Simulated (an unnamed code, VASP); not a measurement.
P: VASP beside the unnamed code

File POSCAR:

```
P
1.0
    1.6538346590     -5.4984059606      0.0000000000
    1.6538346590      5.4984059606      0.0000000000
    0.0000000000      0.0000000000      4.5468944061
P
4
Direct
    0.0955109276      0.9044890724      0.9118095445
    0.5955109276      0.4044890724      0.5881904555
    0.9044890724      0.0955109276      0.0881904555
    0.4044890724      0.5955109276      0.4118095445
```

Contents of INCAR.step1:

```
PREC     = Accurate       # precision mode
ENCUT    = 520            # plane-wave cutoff, eV
ISMEAR   = 1              # smearing method
SIGMA    = 0.3            # smearing width, eV
LREAL    = F              # projectors in reciprocal space
LASPH    = T              # aspherical terms in the spheres
NELM     = 60             # most SCF steps
NBANDS   = 18             # bands
GGA      = PE             # functional
ALGO     = Normal         # electronic algorithm
EDIFF    = 1E-4           # SCF threshold, eV
LWAVE    = T              # write WAVECAR
LCHARG   = F              # write CHGCAR
```

The input INCAR.step2:

```
PREC     = Accurate       # precision mode
ENCUT    = 520            # plane-wave cutoff, eV
EDIFF    = 1E-7           # SCF threshold, eV
ISMEAR   = 1              # smearing method
SIGMA    = 0.3            # smearing width, eV
LREAL    = F              # projectors in reciprocal space
LASPH    = T              # aspherical terms in the spheres
NELM     = 60             # most SCF steps
ALGO     = Normal         # electronic algorithm
ISIF     = 2              # what is computed and relaxed
LWAVE    = F              # write WAVECAR
LCHARG   = F              # write CHGCAR
METAGGA  = R2SCAN         # meta-GGA
LMIXTAU  = T            
NBANDS   = 18             # bands
ISTART   = 1
```

File KPOINTS:

```
Automatic mesh
0
Gamma
  10 10 7
```

Input for the unnamed code:

```yaml
crystal:
  lattice:
    - [1.653834659, -5.4984059606, 0.0]
    - [1.653834659, 5.4984059606, 0.0]
    - [0.0, 0.0, 4.5468944061]
  atoms:
    - { symbol: P, position: [0.0955109276, 0.9044890724, 0.9118095445] }
    - { symbol: P, position: [0.5955109276, 0.4044890724, 0.5881904555] }
    - { symbol: P, position: [0.9044890724, 0.0955109276, 0.0881904555] }
    - { symbol: P, position: [0.4044890724, 0.5955109276, 0.4118095445] }
hamiltonian:
  xc: r2scan
  pseudopotentials:
    kind: paw
    paw:
      P: "pseudopotentials/P.paw"
basis:
  ecutwfc: 500
  fft_grid_basis: typed
kpoints:
  mp_grid: { grid: [10, 10, 7], shift: [0, 0, 0] }
magnetization:
  spin_polarized: false
scf:
  occupations: { method: methfessel_paxton, width: 0.3 }
  lower_state_search: "off"
output:
  stress: true
  write_density: true
  write_potential: true
  elf: true
  volumetric_format: npy
```

Alike in both runs: task single point; functional r2SCAN; k mesh 10 × 10 × 7; occupations methfessel-paxton of order 1, width 0.3 eV; no spin polarisation.

|  | VASP | unnamed code |
| --- | --- | --- |
| version | VASP 6.6.1 | unnamed code |
| potentials or method | VASP PAW PBE potentials, release 64 (P) | plane waves (500 eV) with PAW, scalar-relativistic |
| plane-wave cutoff (eV) | 520 | 500 |
| valence electrons in the cell | 20 | 20 |

VASP gave:

| Quantity | Value |
| --- | --- |
| pressure (GPa) | -0.7 |
| traceless stress, the component that is largest in VASP (GPa) | 0.46 |

Q: Which values does the unnamed code return?

A: Pressure (GPa): -0.1; traceless stress, the component that is largest in VASP (GPa): 0.36.

VASP's potentials were made for PBE, not for r2SCAN.

How long it took:

- unnamed code: 9.4 s of wall time on 2 threads of an Intel Xeon Platinum 8488C (Sapphire Rapids), started by `dft run input.yaml --threads 2 --pin off --max-ram 5120MiB --backend cpu --events-out ev --progress --plain --runs-dir out`.

Each time is that of a single run on a host shared with other jobs, which can slow it. A run may also have computed things that aren't shown. The unnamed code was a development build.
